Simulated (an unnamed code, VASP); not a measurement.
One calculation of FeS2, two programs

Contents of INCAR:

```
SYSTEM = FeS2
PREC = Accurate ; ENCUT = 600
EDIFF = 1E-6 ; ISMEAR = -1
SIGMA = 0.02 ; LREAL = .False.
LASPH = .True. ; NELM = 120
ALGO = Normal ; ISIF = 2
LWAVE = .False. ; LCHARG = .False.
GGA = PE ; NBANDS = 29
GGA_COMPAT = .False.
```

The input KPOINTS:

```
regular mesh
0
Gamma
  6 6 8
  0 0 0
```

Contents of POSCAR:

```
FeS2
1.0
    4.3709934420      0.0000000000      0.0000000000
    0.0000000000      5.3276520558      0.0000000000
    0.0000000000      0.0000000000      3.4002265487
Fe S
2 4
Direct
    0.5000000000      0.5000000000      0.5000000000
    0.0000000000      0.0000000000      0.0000000000
    0.2978941071      0.8778557810      0.5000000000
    0.7021058929      0.1221442190      0.5000000000
    0.2021058929      0.3778557810      0.0000000000
    0.7978941071      0.6221442190      0.0000000000
```

Input for the unnamed code:

```yaml
crystal:
  lattice:
    - [4.370993442, 0.0, 0.0]
    - [0.0, 5.3276520558, 0.0]
    - [0.0, 0.0, 3.4002265487]
  atoms:
    - { symbol: Fe, position: [0.5, 0.5, 0.5] }
    - { symbol: Fe, position: [0.0, 0.0, 0.0] }
    - { symbol: S, position: [0.2978941071, 0.877855781, 0.5] }
    - { symbol: S, position: [0.7021058929, 0.122144219, 0.5] }
    - { symbol: S, position: [0.2021058929, 0.377855781, 0.0] }
    - { symbol: S, position: [0.7978941071, 0.622144219, 0.0] }
kpoints:
  mp_grid: { grid: [6, 6, 8] }
  band_path:
    path:
      - [0.0, 0.0, 0.0]
      - [0.5, 0.0, 0.0]
      - [0.5, 0.5, 0.0]
      - [0.0, 0.5, 0.0]
      - [0.0, 0.0, 0.5]
      - [0.5, 0.0, 0.5]
      - [0.5, 0.5, 0.5]
      - [0.0, 0.5, 0.5]
      - [0.0, 0.5, 0.35]
      - [0.414062, 0.0, 0.0]
    npoints: 1
hamiltonian:
  xc: pbe
scf:
  occupations: { method: fermi_dirac, width: 0.02 }
  n_extra_bands: 5
output:
  forces: true
  stress: true
  eigenvalues: true
  write_density: true
  write_potential: true
  elf: true
  volumetric_format: npy
```

Change from the starting cell: epitaxial_xy strain -1.4%.

Alike in both runs: task single point; functional PBE; k mesh 6 × 6 × 8; occupations fermi-dirac, width 0.02 eV; no spin polarisation.

|  | VASP | unnamed code |
| --- | --- | --- |
| version | VASP 6.6.1 | unnamed code |
| potentials or method | VASP PAW PBE potentials, release 64 (Fe, S) | plane waves, PAW |
| plane-wave cutoff (eV) | 600 | 420 |
| valence electrons in the cell | 40 | 56 |

```csv
,VASP,unnamed code,unnamed code less VASP
gap on the k mesh at the Fermi level (eV),0.99,1.02,+0.021
pressure (GPa),4.5,4.3,-0.13
"traceless stress, the component that is largest in VASP (GPa)",-3.47,-3.63,-0.168
rms of the force components (eV/Å),0.119,0.158,+0.0392
```

Atom by atom the forces differ by 0.040 eV/Å (rms over components). VASP's potentials hold 40 valence electrons a cell and the unnamed code's 56, so a difference there can come from the potentials and not from the codes.

Run times:

- unnamed code: 4 s of wall time on 4 threads of an Intel Xeon Platinum 8488C (Sapphire Rapids), started by `dft run input.yaml --threads 4 --pin off --max-ram 4608MiB --backend cpu --events-out ev --progress --plain --runs-dir out`.

Each time is that of a single run on a shared host, so it is rough. A run may also have computed things that aren't shown. The unnamed code was a development build.
